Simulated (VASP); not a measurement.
# Ba2YRuO5 (a cell with a defect) in VASP: a series of runs

Runs on Ba2YRuO5 (a cell with a defect). Level: PBE. Tasks: single point.

Program: VASP 6.6.1. These are calculated values, not measurements. Logs are shortened: lines on timing, memory, paths and dates and some standing lists are left out, and cuts for length are marked.

### 1 The cell of the first run

The cell holds a defect, 9 atoms: a = 5.918 Å, b = 5.918 Å, c = 5.918 Å, α = 60.00°, β = 60.00°, γ = 60.00°.

### 2 Single point, PBE

The input, INCAR:

```
ALGO = Normal
EDIFF = 1E-6
ENCUT = 520
GGA = PE
GGA_COMPAT = F
ISIF = 2
ISMEAR = -1
LASPH = T
LCHARG = T
LELF = T
LREAL = F
LVHAR = T
LWAVE = F
NBANDS = 48
NELM = 120
PREC = Accurate
SIGMA = 0.1
```

The input, KPOINTS:

```
k-points
0
Gamma
  3 3 3
```

The input, POSCAR:

```
Ba2YRuO5
1.0
    0.0000000000      4.1846430000      4.1846430000
    4.1846430000      0.0000000000      4.1846430000
    4.1846430000      4.1846430000      0.0000000000
O Ba Y Ru
5 2 1 1
Direct
    0.7269639250      0.2730441999      0.2327970391
    0.2676923695      0.7290956481      0.2593499613
    0.3755362166      0.6234756465      0.7885547226
    0.2532654518      0.2595964578      0.7233631399
    0.7375704451      0.7506231714      0.2343776996
    0.2563563965      0.2419539731      0.2596042243
    0.7566453100      0.7423344118      0.7592658442
    0.0160869159     -0.0156639407      0.0167318933
    0.5007522744      0.4994403346      0.4938355554
```

Potentials or basis: VASP PAW PBE potentials, release 64 (O, Ba_sv, Y_sv, Ru_pv).

Started as:

```
> cat potpaw_PBE.64/O/POTCAR potpaw_PBE.64/Ba_sv/POTCAR potpaw_PBE.64/Y_sv/POTCAR potpaw_PBE.64/Ru_pv/POTCAR > POTCAR
> mpirun -np 1 vasp_std > vasp.out
```

OUTCAR:

```text
EDIFF = 1E-6
   ENCUT = 520
   GGA = PE
   ISIF = 2
   ISMEAR = -1
   LASPH = T
   LREAL = F
   NELM = 120
   PREC = Accurate

 ion  position               nearest neighbor table
   1  0.727  0.273  0.233-   9 2.04   8 2.13   7 2.79   6 2.80   6 3.13   7 3.13
   2  0.268  0.729  0.259-   9 1.96   8 2.07   6 2.92   7 2.93   7 2.99   6 3.00
   3  0.376  0.623  0.789-   9 1.89   8 2.53   7 2.59   6 2.59
   4  0.253  0.260  0.723-   9 2.04   8 2.16   6 2.79   7 2.90   7 3.03   6 3.13
   5  0.738  0.751  0.234-   9 2.04   8 2.16   7 2.78   6 2.88   6 3.05   7 3.14
   6  0.256  0.242  0.260-   3 2.59   4 2.79   1 2.80   5 2.88   2 2.92   2 3.00   5 3.05   1 3.13
                             4 3.13   9 3.56   8 3.58   8 3.59   9 3.59   9 3.65   8 3.66   8 3.67
   7  0.757  0.742  0.759-   3 2.59   5 2.78   1 2.79   4 2.90   2 2.93   2 2.99   4 3.03   1 3.13
                             5 3.14   9 3.55   8 3.58   8 3.59   9 3.60   9 3.66   8 3.66   8 3.67
   8  0.016  0.984  0.017-   2 2.07   1 2.13   4 2.16   5 2.16   3 2.53   7 3.58   6 3.58   6 3.59
                             7 3.59   6 3.66   7 3.66   7 3.67   6 3.67
   9  0.501  0.499  0.494-   3 1.89   2 1.96   4 2.04   5 2.04   1 2.04   7 3.55   6 3.56   6 3.59
                             7 3.60   6 3.65   7 3.66   7 3.69   6 3.70

  LATTYP: Found a face centered cubic cell.
 ALAT       =     8.3692860000

  Lattice vectors:

 A1 = (   0.0000000000,   4.1846430000,   4.1846430000)
 A2 = (   4.1846430000,   0.0000000000,   4.1846430000)
 A3 = (   4.1846430000,   4.1846430000,   0.0000000000)

Analysis of symmetry for initial positions (statically):
=====================================================================
 Subroutine PRICEL returns:
 Original cell was already a primitive cell.

 Routine SETGRP: Setting up the symmetry group for a
 face centered cubic supercell.

 Subroutine GETGRP returns: Found  1 space group operations
 (whereof  1 operations were pure point group operations)
 out of a pool of 48 trial point group operations.

The static configuration has the point symmetry C_1 .

Analysis of symmetry for dynamics (positions and initial velocities):
=====================================================================
 Subroutine PRICEL returns:
 Original cell was already a primitive cell.

 Routine SETGRP: Setting up the symmetry group for a
 face centered cubic supercell.

 Subroutine GETGRP returns: Found  1 space group operations
 (whereof  1 operations were pure point group operations)
 out of a pool of 48 trial point group operations.

The dynamic configuration has the point symmetry C_1 .

 Subroutine INISYM returns: Found  1 space group operations
 (whereof  1 operations are pure point group operations),
 and found     1 'primitive' translations

----------------------------------------------------------------------------------------

                                     Primitive cell

  volume of cell :     146.5566

  direct lattice vectors                    reciprocal lattice vectors
     0.000000000  4.184643000  4.184643000    -0.119484506  0.119484506  0.119484506
     4.184643000  0.000000000  4.184643000     0.119484506 -0.119484506  0.119484506
     4.184643000  4.184643000  0.000000000     0.119484506  0.119484506 -0.119484506

  length of vectors
     5.917978884  5.917978884  5.917978884     0.206953234  0.206953234  0.206953234

  position of ions in fractional coordinates (direct lattice)
     0.726963925  0.273044200  0.232797039
     0.267692369  0.729095648  0.259349961
     0.375536217  0.623475646  0.788554723
     0.253265452  0.259596458  0.723363140
     0.737570445  0.750623171  0.234377700
     0.256356397  0.241953973  0.259604224
     0.756645310  0.742334412  0.759265844
     0.016086916  0.984336059  0.016731893
     0.500752274  0.499440335  0.493835555

  ion indices of the primitive-cell ions
   primitive index   ion index
                 1           1
                 2           2
                 3           3
                 4           4
                 5           5
                 6           6
                 7           7
                 8           8
                 9           9

----------------------------------------------------------------------------------------

 KPOINTS: k-points

Automatic generation of k-mesh.
 Grid dimensions read from file:
 generate k-points for:    3    3    3

 Generating k-lattice:

  Cartesian coordinates                     Fractional coordinates (reciprocal lattice)
    -0.039828169  0.039828169  0.039828169     0.333333333  0.000000000  0.000000000
     0.039828169 -0.039828169  0.039828169     0.000000000  0.333333333  0.000000000
     0.039828169  0.039828169 -0.039828169     0.000000000  0.000000000  0.333333333

  Length of vectors
     0.068984411  0.068984411  0.068984411

  Shift w.r.t. Gamma in fractional coordinates (k-lattice)
     0.000000000  0.000000000  0.000000000

 Subroutine IBZKPT returns following result:
 ===========================================

 Found     14 irreducible k-points:

 Following reciprocal coordinates:
            Coordinates               Weight
  0.000000  0.000000  0.000000      1.000000
  0.333333  0.000000  0.000000      2.000000
  0.000000  0.333333  0.000000      2.000000
  0.000000  0.000000  0.333333      2.000000
  0.333333  0.333333  0.333333      2.000000
  0.333333  0.333333  0.000000      2.000000
  0.000000  0.333333  0.333333      2.000000
  0.333333  0.000000  0.333333      2.000000
 -0.333333  0.333333  0.000000      2.000000
  0.000000 -0.333333  0.333333      2.000000
  0.333333  0.000000 -0.333333      2.000000
  0.333333  0.333333 -0.333333      2.000000
 -0.333333  0.333333 -0.333333      2.000000
  0.333333 -0.333333 -0.333333      2.000000
   k-points           NKPTS =     14   k-points in BZ     NKDIM =     14   number of bands    NBANDS=     48
   number of dos      NEDOS =    301   number of ions     NIONS =      9
   total plane-waves  NPLWV = 110592
   dimension x,y,z NGX =    48 NGY =   48 NGZ =   48
   dimension x,y,z NGXF=    96 NGYF=   96 NGZF=   96
   ions per type =               5   2   1   1
   NGX,Y,Z   is equivalent  to a cutoff of  13.48, 13.48, 13.48 a.u.
   NGXF,Y,Z  is equivalent  to a cutoff of  26.97, 26.97, 26.97 a.u.
 SYSTEM =  unknown system
   PREC   = accura    normal or accurate (medium, high low for compatibility)
   ISTART =      0    job   : 0-new  1-cont  2-samecut
   ICHARG =      2    charge: 1-file 2-atom 10-const
   ISPIN  =      1    spin polarized calculation?
   LNONCOLLINEAR =      F non collinear calculations
   LSORBIT =      F    spin-orbit coupling
   LASPH  =      T    aspherical Exc in radial PAW
   ENCUT  =  520.0 eV  38.22 Ry    6.18 a.u.  11.00 11.00 11.00*2*pi/ulx,y,z
   NELM   =    120;   NELMIN=  2; NELMDL= -5     # of ELM steps
   EDIFF  = 0.1E-05   stopping-criterion for ELM
   LREAL  =      F    real-space projection
   EDIFFG = 0.1E-04   stopping-criterion for IOM
   NSW    =      0    number of steps for IOM
   IBRION =     -1    ionic relax: 0-MD 1-quasi-New 2-CG
   NFREE  =      0    steps in history (QN), initial steepest desc. (CG)
   ISIF   =      2    stress and relaxation
   ISYM   =      2    0-nonsym 1-usesym 2-fastsym
   POTIM  = 0.5000    time-step for ionic-motion
   TEBEG  =    0.0;   TEEND  =   0.0 temperature during run
   PSTRESS=    0.0 pullay stress
   NELECT =      75.0000    total number of electrons
   NUPDOWN=      -1.0000    fix difference up-down
   EMIN   =  10.00;   EMAX   =-10.00  energy-range for DOS
   EFERMI =   0.00;   METHOD = LEGACY
   ISMEAR =    -1;   SIGMA  =   0.10  broadening in eV -4-tet -1-fermi 0-gaus
   EFERMI_NEDOS =   21; number of points for ismear=-14 and -15
   IALGO  =     38    algorithm
   IMIX   =      4    mixing-type and parameters
     AMIX     =   0.40;   BMIX     =  1.00
     AMIX_MAG =   1.60;   BMIX_MAG =  1.00
  volume/ion in A,a.u.               =      16.28       109.89
  Fermi-wavevector in a.u.,A,eV,Ry     =   1.309464  2.474528 23.329849  1.714696
  Thomas-Fermi vector in A             =   2.440061
   LORBIT       =      0    0 simple, 1 ext, 2 COOP (PROOUT), +10 PAW based schemes
   GGA     = PE    functional components
   LHFCALC =     F    Hartree Fock is set to
   AEXX    =    0.0000 exact exchange contribution
   IVDW    =     0    specifies the selected vdW correction
   LEPSILON=     F    determine dielectric tensor
   LRPA    =     F    only Hartree local field effects (RPA)
 non-spin polarized calculation
  energy-cutoff  :      520.00
  volume of cell :      146.56
 maximum number of plane-waves:      3980
 NGX is ok and might be reduce to    48
   NGX = 21   NGY = 21   NGZ = 21

 number of electron      74.9999999 magnetization

 Free energy of the ion-electron system (eV)
  ---------------------------------------------------
  ext. energy  EPLUGINS =         0.00000000
  ---------------------------------------------------
  free energy    TOTEN  =       -64.00769727 eV

  energy without entropy =      -63.82171737  energy(sigma->0) =      -63.91470732

 E-fermi :   4.5380     XC(G=0): -10.4418

 val. band max:        4.4910304600   @ k =   0.0000   0.3333   0.0000
 cond. band min:       4.5949161227   @ k =   0.3333   0.3333  -0.3333
 fundamental gap:      0.1038856627
 Fermi energy:         4.5379937894

 k-point     1 :       0.0000    0.0000    0.0000
  band No.  band energies     occupation
      1     -39.2461      2.00000
      2     -38.7056      2.00000
      3     -38.6269      2.00000
      4     -37.1448      2.00000
      5     -22.8157      2.00000
      6     -22.6793      2.00000
[... 40 lines left out ...]
     47       8.5527      0.00000
     48       8.8795      0.00000
[... 661 lines left out ...]
     47       9.4056      0.00000
     48       9.7844      0.00000

------------------------ aborting loop because EDIFF is reached ----------------------------------------

  FORCE on cell =-STRESS in cart. coord.  units (eV):
  Direction    XX          YY          ZZ          XY          YZ          ZX
  --------------------------------------------------------------------------------------
  -------------------------------------------------------------------------------------
  Total        2.5401317      2.9060778      5.2356724      3.0668885     -0.0033673      0.0224444
  in kB       27.7690857     31.7696610     57.2371252     33.5276670     -0.0368120      0.2453650
  external PRESSURE =      38.9252906 kB  Pullay stress =       0.0000000 kB

 VOLUME and BASIS-vectors are now :
 -----------------------------------------------------------------------------
  energy-cutoff  :      520.00
  volume of cell :      146.56
      direct lattice vectors                 reciprocal lattice vectors
     0.000000000  4.184643000  4.184643000    -0.119484506  0.119484506  0.119484506
     4.184643000  0.000000000  4.184643000     0.119484506 -0.119484506  0.119484506
     4.184643000  4.184643000  0.000000000     0.119484506  0.119484506 -0.119484506

 POSITION                                       TOTAL-FORCE (eV/Angst)
 -----------------------------------------------------------------------------------
      2.11676      4.01626      4.18468        -0.139588      0.031469      0.021428
      4.13629      2.20548      4.17120         0.037084      0.029192      0.015290
      5.90884      4.87131      4.18051         0.460898     -0.727517      0.009849
      4.11333      4.08684      2.14614         0.021363      0.111306      0.018673
      4.12188      4.06726      6.22756         0.007380      0.111199     -0.065941
      2.09884      2.15911      2.08525        -0.104142      0.075275     -0.050904
      6.28366      6.34355      6.27269        -0.097223      0.076793      0.107837
      4.18911      0.13734      4.18641        -0.127057      0.110049     -0.034997
      4.15651      4.16199      4.18545        -0.058715      0.182234     -0.021235
 -----------------------------------------------------------------------------------
    total drift:                                0.000413      0.000770      0.000079

  FREE ENERGIE OF THE ION-ELECTRON SYSTEM (eV)
  ---------------------------------------------------
  free  energy   TOTEN  =       -64.0076972651 eV

  energy  without entropy=      -63.8217173749  energy(sigma->0) =      -63.91470732
```

Run time: 4.8 min. Hardware: 1 thread of Intel Xeon 8259CL, shared host; peak memory 0.4 GiB.

Results:

```
Free energy            : -64.0077 eV
Pressure               : 3.9 GPa
Largest force          : 0.861 eV/Å
Band gap on the k mesh : zero (an odd number of electrons rules out a gap without spin polarisation)
```

Forces in eV/Å, atoms in the order of the input:
```
O   -0.140  0.031  0.021
O    0.037  0.029  0.015
O    0.461 -0.728  0.010
O    0.021  0.111  0.019
O    0.007  0.111 -0.066
Ba  -0.104  0.075 -0.051
Ba  -0.097  0.077  0.108
Y   -0.127  0.110 -0.035
Ru  -0.059  0.182 -0.021
```

Caveat: the k points lie up to 0.43 Å⁻¹ apart, too coarse for converged energies and pressures of a metal; spin-orbit coupling is left out, which moves the levels of the heavy elements; an odd number of electrons without spin polarisation forces a metal; a magnetic or distorted state may lie lower.

### 3 Single point, PBE

The input, INCAR:

```
PREC = Accurate
ENCUT = 520
EDIFF = 1E-6
ISMEAR = -1
SIGMA = 0.1
LREAL = False
LASPH = True
NELM = 120
ALGO = Normal
ISIF = 2
LWAVE = False
LCHARG = True
GGA = PE
LELF = True
LVHAR = True
NBANDS = 48
GGA_COMPAT = False
```

The input, KPOINTS:

```
Automatic mesh
0
Gamma
  3 3 3
```

The input, POSCAR:

```
Ba2YRuO5
1.0
    0.0000000000      4.1846430000      4.1846430000
    4.1846430000      0.0000000000      4.1846430000
    4.1846430000      4.1846430000      0.0000000000
O Ba Y Ru
5 2 1 1
Direct
    0.7346672106      0.2667004091      0.2586576680
    0.2746144653      0.7232381591      0.2334895713
    0.6277862891      0.3712762355      0.7884372693
    0.2643918490      0.2489413075      0.7229274994
    0.7494058633      0.7387889481      0.2352633188
    0.2437865070      0.2547145599      0.2595345648
    0.7430848940      0.7555189296      0.7587533751
   -0.0140212678      0.0148552696      0.0163027049
    0.5012668942      0.4992736537      0.4937319623
```

Potentials or basis: VASP PAW PBE potentials, release 64 (O, Ba_sv, Y_sv, Ru_pv).

Started as:

```
> cat potpaw_PBE.64/O/POTCAR potpaw_PBE.64/Ba_sv/POTCAR potpaw_PBE.64/Y_sv/POTCAR potpaw_PBE.64/Ru_pv/POTCAR > POTCAR
> mpirun -np 1 vasp_std > vasp.out
```

Run time: 5.2 min. Hardware: 1 thread of Intel Xeon 8259CL, shared host; peak memory 0.4 GiB.

Results (log left out):

- Free energy: -64.0214 eV
- Pressure: 3.8 GPa
- Largest force: 0.850 eV/Å
- Band gap on the k mesh: zero (an odd number of electrons rules out a gap without spin polarisation)

Forces on the atoms (eV/Å):
```
O    0.021  0.032  0.013
O    0.038 -0.166  0.029
O   -0.737  0.423  0.020
O    0.116  0.008  0.016
O    0.107  0.021 -0.074
Ba   0.068 -0.105 -0.044
Ba   0.083 -0.078  0.116
Y    0.108 -0.111 -0.043
Ru   0.196 -0.025 -0.032
```

Stress tensor (GPa, compression positive):
```
3.16 3.21 0.02
3.21 2.64 0.01
0.02 0.01 5.66
```

Levels at points of the mesh, in eV from the Fermi level:
| k point | band 36 | band 37 | band 38 | band 39 | band 40 | band 41 |
| --- | --- | --- | --- | --- | --- | --- |
| (0.00, 0.00, 0.00) | -0.92 | -0.62 | -0.26 | 0.07 | 1.99 | 2.39 |

Caveat: the k points lie up to 0.43 Å⁻¹ apart, too coarse for converged energies and pressures of a metal; spin-orbit coupling is left out, which moves the levels of the heavy elements; an odd number of electrons without spin polarisation forces a metal; a magnetic or distorted state may lie lower.

The gap in the log of VASP goes by the Fermi energy; the results here count the filled bands.